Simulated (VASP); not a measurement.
# CsNdBr4 (F-43m) in VASP: notebook, part 2 of 2

VASP 6.6.1.

## 3. Relaxation of cell and atoms, PBE

This run uses another cell than the first one, of 68.76 Å³/atom.

Input file INCAR:

```
ALGO = Normal
EDIFF = 1E-7
EDIFFG = -0.01
ENCUT = 600
GGA = PE
GGA_COMPAT = False
IBRION = 2
ISIF = 3
ISMEAR = 0
LASPH = True
LCHARG = False
LMAXMIX = 6
LREAL = False
LWAVE = False
NELM = 200
NELMIN = 4
NSW = 100
PREC = Accurate
SIGMA = 0.02
```

Input file KPOINTS:

```
k-points
0
Gamma
  4 4 4
```

Input file POSCAR:

```
CsNdBr4
1.0
    0.0000000000      5.9085270293      5.9085270293
    5.9085270293      0.0000000000      5.9085270293
    5.9085270293      5.9085270293      0.0000000000
Cs Nd Br
1 1 4
Direct
    0.7500000000      0.7500000000      0.7500000000
    0.2500000000      0.2500000000      0.2500000000
    0.1162321536      0.6513035392      0.1162321536
    0.1162321536      0.1162321536      0.1162321536
    0.6513035392      0.1162321536      0.1162321536
    0.1162321536      0.1162321536      0.6513035392
```

Potentials or basis: VASP PAW PBE potentials, release 64 (Cs_sv, Nd, Br).

On the command line:

```bash
cat potpaw_PBE.64/Cs_sv/POTCAR potpaw_PBE.64/Nd/POTCAR potpaw_PBE.64/Br/POTCAR > POTCAR
mpirun -np 1 vasp_std > vasp.out
```

OUTCAR:

```text
EDIFF = 1E-7
   EDIFFG = -0.01
   ENCUT = 600
   GGA = PE
   IBRION = 2
   ISIF = 3
   ISMEAR = 0
   LASPH = True
   LREAL = False
   NELM = 200
   NELMIN = 4
   NSW = 100
   PREC = Accurate

 ion  position               nearest neighbor table
   1  0.750  0.750  0.750-
   2  0.250  0.250  0.250-   4 2.74   3 2.74   5 2.74   6 2.74
   3  0.116  0.651  0.116-   2 2.74
   4  0.116  0.116  0.116-   2 2.74
   5  0.651  0.116  0.116-   2 2.74
   6  0.116  0.116  0.651-   2 2.74

  LATTYP: Found a face centered cubic cell.
 ALAT       =    11.8170540586

  Lattice vectors:

 A1 = (   0.0000000000,   5.9085270293,   5.9085270293)
 A2 = (   5.9085270293,   0.0000000000,   5.9085270293)
 A3 = (   5.9085270293,   5.9085270293,   0.0000000000)

Analysis of symmetry for initial positions (statically):
=====================================================================
 Subroutine PRICEL returns:
 Original cell was already a primitive cell.

 Routine SETGRP: Setting up the symmetry group for a
 face centered cubic supercell.

 Subroutine GETGRP returns: Found 24 space group operations
 (whereof 24 operations were pure point group operations)
 out of a pool of 48 trial point group operations.

[... 144 lines left out ...]

--------------------------------------- Ionic step        1  -------------------------------------------

 number of electron      51.0000000 magnetization

 Free energy of the ion-electron system (eV)
  ---------------------------------------------------
  ext. energy  EPLUGINS =         0.00000000
  ---------------------------------------------------
  free energy    TOTEN  =       -21.64472451 eV

  energy without entropy =      -21.60667395  energy(sigma->0) =      -21.62569923

------------------------ aborting loop because EDIFF is reached ----------------------------------------

  FORCE on cell =-STRESS in cart. coord.  units (eV):
  Direction    XX          YY          ZZ          XY          YZ          ZX
  --------------------------------------------------------------------------------------
  -------------------------------------------------------------------------------------
  Total       -0.5758612     -0.5758612     -0.5758612      0.0000000      0.0000000      0.0000000
  in kB       -2.2364580     -2.2364580     -2.2364580      0.0000000      0.0000000      0.0000000
  external PRESSURE =      -2.2364580 kB  Pullay stress =       0.0000000 kB
[... 67 lines left out ...]
--------------------------------------- Ionic step        3  -------------------------------------------

 number of electron      51.0000003 magnetization

 Free energy of the ion-electron system (eV)
  ---------------------------------------------------
  ext. energy  EPLUGINS =         0.00000000
  ---------------------------------------------------
  free energy    TOTEN  =       -21.65051700 eV

  energy without entropy =      -21.61263606  energy(sigma->0) =      -21.63157653

 E-fermi :  -0.9192     XC(G=0):  -5.4343

 val. band max:       -0.9226824126   @ k =   0.5000   0.5000   0.0000
 cond. band min:      -0.9182885097   @ k =  -0.2500   0.5000   0.2500
 fundamental gap:      0.0043939029
 Fermi energy:        -0.9191802460

 k-point     1 :       0.0000    0.0000    0.0000
  band No.  band energies     occupation
      1     -37.9742      2.00000
      2     -23.7674      2.00000
      3     -19.4512      2.00000
      4     -19.4512      2.00000
      5     -19.4512      2.00000
      6     -15.4047      2.00000
[... 286 lines left out ...]
  FREE ENERGIE OF THE ION-ELECTRON SYSTEM (eV)
  ---------------------------------------------------
  free  energy   TOTEN  =       -21.6505169969 eV

  energy  without entropy=      -21.6126360615  energy(sigma->0) =      -21.63157653

 reached required accuracy - stopping structural energy minimisation
```

CONTCAR:

```text
CsNdBr4
   1.00000000000000
     0.0000000000000000    5.8825857030833557    5.8825857030833557
     5.8825857030833557   -0.0000000000000000    5.8825857030833557
     5.8825857030833557    5.8825857030833557    0.0000000000000000
  Cs              Nd              Br
     1     1     4
Direct
     0.7500000000000000    0.7500000000000000    0.7500000000000000
     0.2500000000000000    0.2500000000000000    0.2500000000000000
     0.1165586103605511    0.6503241689183540    0.1165586103605511
     0.1165586103605511    0.1165586103605511    0.1165586103605511
     0.6503241689183540    0.1165586103605511    0.1165586103605511
     0.1165586103605511    0.1165586103605511    0.6503241689183540

  0.00000000E+00  0.00000000E+00  0.00000000E+00
  0.00000000E+00  0.00000000E+00  0.00000000E+00
  0.00000000E+00  0.00000000E+00  0.00000000E+00
  0.00000000E+00  0.00000000E+00  0.00000000E+00
  0.00000000E+00  0.00000000E+00  0.00000000E+00
  0.00000000E+00  0.00000000E+00  0.00000000E+00
```

Wall time 11 min (1 thread of AMD EPYC 9R45 (Zen 5), shared host); peak memory 0.84 GiB.

Results:

```
Free energy                           : -21.6505 eV
Relaxed volume                        : 67.86 Å³/atom
Relaxed cell                          : a = 8.319 Å, b = 8.319 Å, c = 8.319 Å, α = 60.00°, β = 60.00°, γ = 60.00°
Space group after relaxing (to 0.1 Å) : F-43m (No. 216)
Energy gained by relaxing             : 1.0 meV/atom
Ionic steps                           : 3
Pressure after relaxing               : 0.0 GPa
Largest force after relaxing          : 0.005 eV/Å
Band gap on the k mesh                : zero (an odd number of electrons rules out a gap without spin polarisation)
```

Forces in eV/Å, atoms in the order of the input:
```
Cs   0.000  0.000  0.000
Nd   0.000  0.000  0.000
Br   0.003 -0.003  0.003
Br  -0.003 -0.003 -0.003
Br  -0.003  0.003  0.003
Br   0.003  0.003 -0.003
```

The path:
```
step  energy change (eV)  largest force (eV/Å)  pressure (GPa)  volume (Å³)
   1              0.0000                0.1461           -0.22       412.54
   2             -0.0058                0.0129            0.01       406.84
   3             -0.0058                0.0048           -0.01       407.13
```

Final structure:
```
Cs Nd Br
1.0
     0.00000    5.88259    5.88259
     5.88259    0.00000    5.88259
     5.88259    5.88259    0.00000
Cs Nd Br
1 1 4
Direct
  0.75000 0.75000 0.75000
  0.25000 0.25000 0.25000
  0.11656 0.65032 0.11656
  0.11656 0.11656 0.11656
  0.65032 0.11656 0.11656
  0.11656 0.11656 0.65032
```

Caveat: spin-orbit coupling is left out, which moves the levels of the heavy elements; an odd number of electrons without spin polarisation forces a metal; a magnetic or distorted state may lie lower; the run has no spin polarisation; semilocal functionals describe open f shells poorly, which spoils levels, moments and volumes.
